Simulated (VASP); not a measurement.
# W2Se3S (an interface model) in VASP: single point with PBEsol

Aim: the single point of W2Se3S (an interface model) with PBEsol.

All numbers are computed with VASP 6.6.1; they aren't measurements. Logs are shortened: lines on timing, memory, paths and dates and some standing lists are left out, and cuts for length are marked.

### Step 1. The cell of the first run

The cell holds layers of an interface, 6 atoms: a = 3.266 Å, b = 3.266 Å, c = 24.760 Å, α = 90.00°, β = 90.00°, γ = 120.00°.

### Step 2. Single point, PBEsol

The input, INCAR:

```
SYSTEM = W2Se3S
PREC = Accurate
ENCUT = 400
EDIFF = 1E-6
ISMEAR = 0
SIGMA = 0.04
LREAL = .False.
LASPH = .True.
NELM = 120
ALGO = Normal
ISIF = 2
LWAVE = .False.
LCHARG = .True.
LDIPOL = .True.
IDIPOL = 3
DIPOL = 0.5 0.5 0.501
GGA = PS
LELF = .True.
LVHAR = .True.
LVACPOTAV = .True.
NBANDS = 35
GGA_COMPAT = .False.
NELMDL = -8
```

The input, KPOINTS:

```
Automatic mesh
0
Gamma
  12 12 1
  0 0 0
```

The input, POSCAR:

```
W2Se3S
1.0
    3.2658176806      0.0000000000      0.0000000000
   -1.6329088403      2.8282810756      0.0000000000
    0.0000000000      0.0000000000     24.7600000000
Se W S
3 2 1
Direct
    0.6666666667      0.3333333333      0.3034172688
    0.6666666667      0.3333333333      0.4388719362
    0.3333333333      0.6666666667      0.6969949261
    0.3333333333      0.6666666667      0.3711186981
    0.6666666667      0.3333333333      0.6289195277
    0.3333333333      0.6666666667      0.5675435559
```

Potentials or basis: VASP PAW PBE potentials, release 64 (Se, W_sv, S).

Launch:

```sh
cat potpaw_PBE.64/Se/POTCAR potpaw_PBE.64/W_sv/POTCAR potpaw_PBE.64/S/POTCAR > POTCAR
mpirun -np 1 vasp_std > vasp.out
```

OUTCAR:

```text
SYSTEM = W2Se3S
   PREC = Accurate
   ENCUT = 400
   EDIFF = 1E-6
   ISMEAR = 0
   LREAL = .False.
   LASPH = .True.
   NELM = 120
   ISIF = 2
   GGA = PS
   NELMDL = -8

 ion  position               nearest neighbor table
   1  0.667  0.333  0.303-   4 2.52   4 2.52   4 2.52
   2  0.667  0.333  0.439-   4 2.52   4 2.52   4 2.52
   3  0.333  0.667  0.697-   5 2.53   5 2.53   5 2.53
   4  0.333  0.667  0.371-   1 2.52   1 2.52   1 2.52   2 2.52   2 2.52   2 2.52
   5  0.667  0.333  0.629-   6 2.42   6 2.42   6 2.42   3 2.53   3 2.53   3 2.53
   6  0.333  0.667  0.568-   5 2.42   5 2.42   5 2.42

  LATTYP: Found a hexagonal cell.
 ALAT       =     3.2658176806
 C/A-ratio  =     7.5815622369

  Lattice vectors:

 A1 = (   3.2658176806,   0.0000000000,   0.0000000000)
 A2 = (  -1.6329088403,   2.8282810756,   0.0000000000)
 A3 = (   0.0000000000,   0.0000000000,  24.7600000000)

Analysis of symmetry for initial positions (statically):
=====================================================================
 Subroutine PRICEL returns:
 Original cell was already a primitive cell.

 Routine SETGRP: Setting up the symmetry group for a
 hexagonal supercell.

 Subroutine GETGRP returns: Found  6 space group operations
 (whereof  6 operations were pure point group operations)
 out of a pool of 24 trial point group operations.

The static configuration has the point symmetry C_3v.

Analysis of symmetry for dynamics (positions and initial velocities):
=====================================================================
 Subroutine PRICEL returns:
 Original cell was already a primitive cell.

 Routine SETGRP: Setting up the symmetry group for a
 hexagonal supercell.

 Subroutine GETGRP returns: Found  6 space group operations
 (whereof  6 operations were pure point group operations)
 out of a pool of 24 trial point group operations.

The dynamic configuration has the point symmetry C_3v.

 Subroutine INISYM returns: Found  6 space group operations
 (whereof  6 operations are pure point group operations),
 and found     1 'primitive' translations

----------------------------------------------------------------------------------------

                                     Primitive cell

  volume of cell :     228.6995

  direct lattice vectors                    reciprocal lattice vectors
     3.265817681  0.000000000  0.000000000     0.306202029  0.176785824  0.000000000
[... 94 lines left out ...]
   ISIF   =      2    stress and relaxation
   ISYM   =      2    0-nonsym 1-usesym 2-fastsym
   POTIM  = 0.5000    time-step for ionic-motion
   TEBEG  =    0.0;   TEEND  =   0.0 temperature during run
   PSTRESS=    0.0 pullay stress
   NELECT =      52.0000    total number of electrons
   NUPDOWN=      -1.0000    fix difference up-down
   EMIN   =  10.00;   EMAX   =-10.00  energy-range for DOS
   EFERMI =   0.00;   METHOD = LEGACY
   ISMEAR =     0;   SIGMA  =   0.04  broadening in eV -4-tet -1-fermi 0-gaus
   EFERMI_NEDOS =   21; number of points for ismear=-14 and -15
   IALGO  =     38    algorithm
   IMIX   =      4    mixing-type and parameters
     AMIX     =   0.40;   BMIX     =  1.00
     AMIX_MAG =   1.60;   BMIX_MAG =  1.00
  volume/ion in A,a.u.               =      38.12       257.22
  Fermi-wavevector in a.u.,A,eV,Ry     =   0.999204  1.888222 13.584178  0.998409
  Thomas-Fermi vector in A             =   2.131479
   LORBIT       =      0    0 simple, 1 ext, 2 COOP (PROOUT), +10 PAW based schemes
   GGA     = PS    functional components
   LHFCALC =     F    Hartree Fock is set to
   AEXX    =    0.0000 exact exchange contribution
   IVDW    =     0    specifies the selected vdW correction
   LEPSILON=     F    determine dielectric tensor
   LRPA    =     F    only Hartree local field effects (RPA)
 non-spin polarized calculation
 Gauss-broadening in eV      SIGMA  =   0.04
  energy-cutoff  :      400.00
  volume of cell :      228.70
 maximum number of plane-waves:      4221
 NGX is ok and might be reduce to    24
   NGX = 11   NGY = 11   NGZ = 81

 number of electron      52.0000002 magnetization

 dipolmoment           0.000000      0.000000     -0.030333 electrons x Angstroem

 Free energy of the ion-electron system (eV)
  ---------------------------------------------------
  ext. energy  EPLUGINS =         0.00000000
  ---------------------------------------------------
  free energy    TOTEN  =       -47.45252425 eV

  energy without entropy =      -47.45252425  energy(sigma->0) =      -47.45252425

 E-fermi :   1.1528     XC(G=0):  -6.0588

 val. band max:        0.9062256531   @ k =   0.3333   0.3333   0.0000
 cond. band min:       1.8583351856   @ k =   0.3333   0.3333   0.0000
 fundamental gap:      0.9521095325
 Fermi energy:         1.1528024178

 k-point     1 :       0.0000    0.0000    0.0000
  band No.  band energies     occupation
      1     -73.6966      2.00000
      2     -73.0297      2.00000
      3     -37.9255      2.00000
      4     -37.8107      2.00000
      5     -37.8107      2.00000
      6     -37.2970      2.00000
[... 711 lines left out ...]
     34       5.9214      0.00000
     35       6.6764      0.00000

------------------------ aborting loop because EDIFF is reached ----------------------------------------

  FORCE on cell =-STRESS in cart. coord.  units (eV):
  Direction    XX          YY          ZZ          XY          YZ          ZX
  --------------------------------------------------------------------------------------
  -------------------------------------------------------------------------------------
  Total       -1.4379632     -1.4379632     -0.0099332      0.0000000      0.0000000      0.0000000
  in kB      -10.0737977    -10.0737977     -0.0695879      0.0000000      0.0000000      0.0000000
  external PRESSURE =      -6.7390611 kB  Pullay stress =       0.0000000 kB

 VOLUME and BASIS-vectors are now :
 -----------------------------------------------------------------------------
  energy-cutoff  :      400.00
  volume of cell :      228.70
      direct lattice vectors                 reciprocal lattice vectors
     3.265817681  0.000000000  0.000000000     0.306202029  0.176785824  0.000000000
    -1.632908840  2.828281076  0.000000000     0.000000000  0.353571648  0.000000000
     0.000000000  0.000000000 24.760000000     0.000000000  0.000000000  0.040387722

 POSITION                                       TOTAL-FORCE (eV/Angst)
 -----------------------------------------------------------------------------------
      1.63291      0.94276      7.51261         0.000000      0.000000     -0.025087
      1.63291      0.94276     10.86647         0.000000      0.000000      0.027777
     -0.00000      1.88552     17.25759        -0.000000      0.000000      0.023379
     -0.00000      1.88552      9.18890         0.000000     -0.000000     -0.010141
      1.63291      0.94276     15.57205         0.000000     -0.000000     -0.102100
     -0.00000      1.88552     14.05238        -0.000000      0.000000      0.086171
 -----------------------------------------------------------------------------------
    total drift:                                0.000000      0.000000      0.000168

  FREE ENERGIE OF THE ION-ELECTRON SYSTEM (eV)
  ---------------------------------------------------
  free  energy   TOTEN  =       -47.4525242510 eV

  energy  without entropy=      -47.4525242510  energy(sigma->0) =      -47.45252425

 vacuum level on the upper side and lower side of the slab         5.452         6.047
```

stdout:

```text
POSCAR found type information on POSCAR SeW S
 POSCAR found :  3 types and       6 ions
 scaLAPACK will be used
 -----------------------------------------------------------------------------
[... 23 lines left out ...]
|     Did not find any points to average over, which means that no vacuum     |
|     field-free region was found. Please increase the size of  your cell     |
|     in the dimension of the dipole correction to obtain accurate            |
|     workfunction values.                                                    |
|                                                                             |
 -----------------------------------------------------------------------------
```

Wall time 3.5 min (1 thread of Intel Xeon (Emerald Rapids), shared host); peak memory 0.34 GiB.

Results:

- Free energy: -47.4525 eV
- Largest force: 0.102 eV/Å
- Band gap on the k mesh: 0.95 eV

Forces in eV/Å, atoms in the order of the input:
```
Se   0.000  0.000 -0.025
Se   0.000  0.000  0.028
Se   0.000  0.000  0.023
W    0.000  0.000 -0.010
W    0.000  0.000 -0.102
S    0.000  0.000  0.086
```

Levels at points of the mesh, in eV from the valence-band top:
```tsv
k point	band 23	band 24	band 25	band 26	band 27	band 28	band 29	band 30
(0.00, 0.00, 0.00)	-1.15	-1.15	-0.72	-0.01	2.25	2.25	2.55	2.55
(0.50, 0.00, 0.00)	-1.74	-1.54	-1.03	-0.83	1.91	2.29	2.55	2.87
```

Caveat: the PAW data sets were made with another functional, which shifts forces and pressure a little; spin-orbit coupling is left out, which moves the levels of the heavy elements.
